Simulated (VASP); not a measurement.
# Ta2Bi2O (Fd-3m) in VASP: single point with PBE

Aim: the single point of Ta2Bi2O with PBE.

All numbers are computed with VASP 6.6.1; they aren't measurements. Logs are shortened: lines on timing, memory, paths and dates and some standing lists are left out, and cuts for length are marked.

### 1 The cell of the first run

Symmetry: Fd-3m, No. 227, cubic system. The conventional cell has a = 9.501 Å, b = 9.501 Å, c = 9.501 Å, α = 90.00°, β = 90.00°, γ = 90.00°. Ta (site symmetry -3m) has 2 O at 2.06 Å within 2.7 Å. Bi (site symmetry -3m) has 6 Ta at 3.36 Å and 6 Bi at 3.36 Å and 6 O at 3.94 Å within 4.4 Å. O (site symmetry -43m) has 4 Ta at 2.06 Å within 2.7 Å.

The cell was generated, and may not be a known phase.

### 2 Single point, PBE

File INCAR:

```
PREC = Accurate
ENCUT = 600
EDIFF = 1E-6
ISMEAR = 0
SIGMA = 0.15
LREAL = False
LASPH = True
NELM = 120
ALGO = Normal
ISIF = 2
LWAVE = False
LCHARG = False
GGA = PE
NBANDS = 69
GGA_COMPAT = False
```

File KPOINTS:

```
regular mesh
0
Gamma
  2 2 2
```

File POSCAR:

```
Ta2Bi2O
1.0
    0.0000000000      4.7505049008      4.7505049008
    4.7505049008      0.0000000000      4.7505049008
    4.7505049008      4.7505049008      0.0000000000
Ta Bi O
4 4 2
Direct
    0.1250000000      0.1250000000      0.1250000000
    0.1250000000      0.1250000000      0.6250000000
    0.1250000000      0.6250000000      0.1250000000
    0.6250000000      0.1250000000      0.1250000000
    0.6250000000      0.6250000000      0.6250000000
    0.6250000000      0.6250000000      0.1250000000
    0.6250000000      0.1250000000      0.6250000000
    0.1250000000      0.6250000000      0.6250000000
    0.0000000000      0.0000000000      0.0000000000
    0.2500000000      0.2500000000      0.2500000000
```

Potentials or basis: VASP PAW PBE potentials, release 64 (Ta_pv, Bi_d, O).

On the command line:

```console
> cat potpaw_PBE.64/Ta_pv/POTCAR potpaw_PBE.64/Bi_d/POTCAR potpaw_PBE.64/O/POTCAR > POTCAR
> mpirun -np 1 vasp_std > vasp.out
```

OUTCAR:

```text
PREC = Accurate
   ENCUT = 600
   EDIFF = 1E-6
   ISMEAR = 0
   LREAL = False
   LASPH = True
   NELM = 120
   ISIF = 2
   GGA = PE

 ion  position               nearest neighbor table
   1  0.125  0.125  0.125-   9 2.06  10 2.06   4 3.36   2 3.36   3 3.36   2 3.36   7 3.36   8 3.36
                             3 3.36   6 3.36   8 3.36   4 3.36   6 3.36   7 3.36
   2  0.125  0.125  0.625-   9 2.06  10 2.06   8 3.36   1 3.36   7 3.36   1 3.36   3 3.36   4 3.36
                             3 3.36   5 3.36   8 3.36   4 3.36   5 3.36   7 3.36
   3  0.125  0.625  0.125-   9 2.06  10 2.06   8 3.36   1 3.36   6 3.36   2 3.36   5 3.36   8 3.36
                             1 3.36   2 3.36   4 3.36   4 3.36   5 3.36   6 3.36
   4  0.625  0.125  0.125-   9 2.06  10 2.06   7 3.36   1 3.36   6 3.36   2 3.36   5 3.36   7 3.36
                             3 3.36   5 3.36   6 3.36   1 3.36   2 3.36   3 3.36
   5  0.625  0.625  0.625-   6 3.36   7 3.36   8 3.36   3 3.36   4 3.36   6 3.36   2 3.36   4 3.36
                             7 3.36   2 3.36   3 3.36   8 3.36
   6  0.625  0.625  0.125-   3 3.36   4 3.36   5 3.36   5 3.36   7 3.36   8 3.36   1 3.36   4 3.36
                             7 3.36   1 3.36   3 3.36   8 3.36
   7  0.625  0.125  0.625-   2 3.36   4 3.36   5 3.36   1 3.36   4 3.36   6 3.36   5 3.36   6 3.36
                             8 3.36   1 3.36   2 3.36   8 3.36
   8  0.125  0.625  0.625-   2 3.36   3 3.36   5 3.36   1 3.36   3 3.36   6 3.36   1 3.36   2 3.36
                             7 3.36   5 3.36   6 3.36   7 3.36
   9  0.000  0.000  0.000-   1 2.06   2 2.06   3 2.06   4 2.06
  10  0.250  0.250  0.250-   1 2.06   2 2.06   3 2.06   4 2.06

  LATTYP: Found a face centered cubic cell.
 ALAT       =     9.5010098016

  Lattice vectors:

 A1 = (   0.0000000000,   4.7505049008,   4.7505049008)
 A2 = (   4.7505049008,   0.0000000000,   4.7505049008)
 A3 = (   4.7505049008,   4.7505049008,   0.0000000000)

Analysis of symmetry for initial positions (statically):
=====================================================================
 Subroutine PRICEL returns:
 Original cell was already a primitive cell.

 Routine SETGRP: Setting up the symmetry group for a
 face centered cubic supercell.

 Subroutine GETGRP returns: Found 48 space group operations
 (whereof 24 operations were pure point group operations)
 out of a pool of 48 trial point group operations.

The static configuration has the point symmetry T_d .
 The point group associated with its full space group is O_h .

[... 115 lines left out ...]
   POTIM  = 0.5000    time-step for ionic-motion
   TEBEG  =    0.0;   TEEND  =   0.0 temperature during run
   PSTRESS=    0.0 pullay stress
   NELECT =     116.0000    total number of electrons
   NUPDOWN=      -1.0000    fix difference up-down
   EMIN   =  10.00;   EMAX   =-10.00  energy-range for DOS
   EFERMI =   0.00;   METHOD = LEGACY
   ISMEAR =     0;   SIGMA  =   0.15  broadening in eV -4-tet -1-fermi 0-gaus
   EFERMI_NEDOS =   21; number of points for ismear=-14 and -15
   IALGO  =     38    algorithm
   IMIX   =      4    mixing-type and parameters
     AMIX     =   0.40;   BMIX     =  1.00
     AMIX_MAG =   1.60;   BMIX_MAG =  1.00
  volume/ion in A,a.u.               =      21.44       144.69
  Fermi-wavevector in a.u.,A,eV,Ry     =   1.333965  2.520828 24.211054  1.779462
  Thomas-Fermi vector in A             =   2.462783
   LORBIT       =      0    0 simple, 1 ext, 2 COOP (PROOUT), +10 PAW based schemes
   GGA     = PE    functional components
   LHFCALC =     F    Hartree Fock is set to
   AEXX    =    0.0000 exact exchange contribution
   IVDW    =     0    specifies the selected vdW correction
   LEPSILON=     F    determine dielectric tensor
   LRPA    =     F    only Hartree local field effects (RPA)
 non-spin polarized calculation
 Gauss-broadening in eV      SIGMA  =   0.15
  energy-cutoff  :      600.00
  volume of cell :      214.41
 maximum number of plane-waves:      7239
 NGX is ok and might be reduce to    54

 number of electron     115.9999985 magnetization

 Free energy of the ion-electron system (eV)
  ---------------------------------------------------
  ext. energy  EPLUGINS =         0.00000000
  ---------------------------------------------------
  free energy    TOTEN  =       -73.84992027 eV

  energy without entropy =      -73.67514297  energy(sigma->0) =      -73.76253162

 E-fermi :   7.4765     XC(G=0): -11.1739

 val. band max:        7.3379697542   @ k =   0.5000   0.0000   0.0000
 cond. band min:       7.4887646988   @ k =   0.5000   0.0000   0.0000
 fundamental gap:      0.1507949446
 Fermi energy:         7.4764766132

 k-point     1 :       0.0000    0.0000    0.0000
  band No.  band energies     occupation
      1     -29.0699      2.00000
      2     -28.6045      2.00000
      3     -28.6045      2.00000
      4     -28.6045      2.00000
      5     -28.2211      2.00000
      6     -28.2211      2.00000
[... 205 lines left out ...]
     68       9.5340      0.00000
     69       9.7346      0.00000

------------------------ aborting loop because EDIFF is reached ----------------------------------------

  FORCE on cell =-STRESS in cart. coord.  units (eV):
  Direction    XX          YY          ZZ          XY          YZ          ZX
  --------------------------------------------------------------------------------------
  -------------------------------------------------------------------------------------
  Total        0.6046604      0.6046604      0.6046604      0.0000000      0.0000000      0.0000000
  in kB        4.5182768      4.5182768      4.5182768      0.0000000      0.0000000      0.0000000
  external PRESSURE =       4.5182768 kB  Pullay stress =       0.0000000 kB

 VOLUME and BASIS-vectors are now :
 -----------------------------------------------------------------------------
  energy-cutoff  :      600.00
  volume of cell :      214.41
      direct lattice vectors                 reciprocal lattice vectors
     0.000000000  4.750504901  4.750504901    -0.105251970  0.105251970  0.105251970
     4.750504901  0.000000000  4.750504901     0.105251970 -0.105251970  0.105251970
     4.750504901  4.750504901  0.000000000     0.105251970  0.105251970 -0.105251970

 POSITION                                       TOTAL-FORCE (eV/Angst)
 -----------------------------------------------------------------------------------
      1.18763      1.18763      1.18763        -0.000000     -0.000000      0.000000
      3.56288      3.56288      1.18763        -0.000000     -0.000000      0.000000
      3.56288      1.18763      3.56288        -0.000000     -0.000000      0.000000
      1.18763      3.56288      3.56288        -0.000000     -0.000000      0.000000
      5.93813      5.93813      5.93813        -0.000000     -0.000000      0.000000
      3.56288      3.56288      5.93813        -0.000000     -0.000000      0.000000
      3.56288      5.93813      3.56288        -0.000000     -0.000000      0.000000
      5.93813      3.56288      3.56288        -0.000000     -0.000000      0.000000
      0.00000      0.00000      0.00000        -0.000000     -0.000000     -0.000000
      2.37525      2.37525      2.37525         0.000000      0.000000      0.000000
 -----------------------------------------------------------------------------------
    total drift:                                0.000000      0.000000      0.000000

  FREE ENERGIE OF THE ION-ELECTRON SYSTEM (eV)
  ---------------------------------------------------
  free  energy   TOTEN  =       -73.8499202675 eV

  energy  without entropy=      -73.6751429710  energy(sigma->0) =      -73.76253162
```

stdout:

```text
POSCAR found type information on POSCAR TaBiO
 POSCAR found :  3 types and      10 ions
 scaLAPACK will be used
 LDA part: xc-table for (Slater+PW92), standard interpolation
 POSCAR, INCAR and KPOINTS ok, starting setup
 FFT: planning ... GRIDC
 FFT: planning ... GRID_SOFT
 FFT: planning ... GRID
 WAVECAR not read
 entering main loop
```

Run time: 1.9 min. Hardware: 1 thread of Intel Xeon (Emerald Rapids), shared host; peak memory 0.42 GiB.

What came out:

- Free energy: -73.8499 eV
- Pressure: 0.5 GPa
- Band gap on the k mesh: zero (bands 58 and 59 overlap by 0.37 eV)

Caveat: the k points lie up to 0.57 Å⁻¹ apart; spin-orbit coupling is left out, which moves the levels of the heavy elements.

The gap in the log of VASP goes by the Fermi energy; the results here count the filled bands.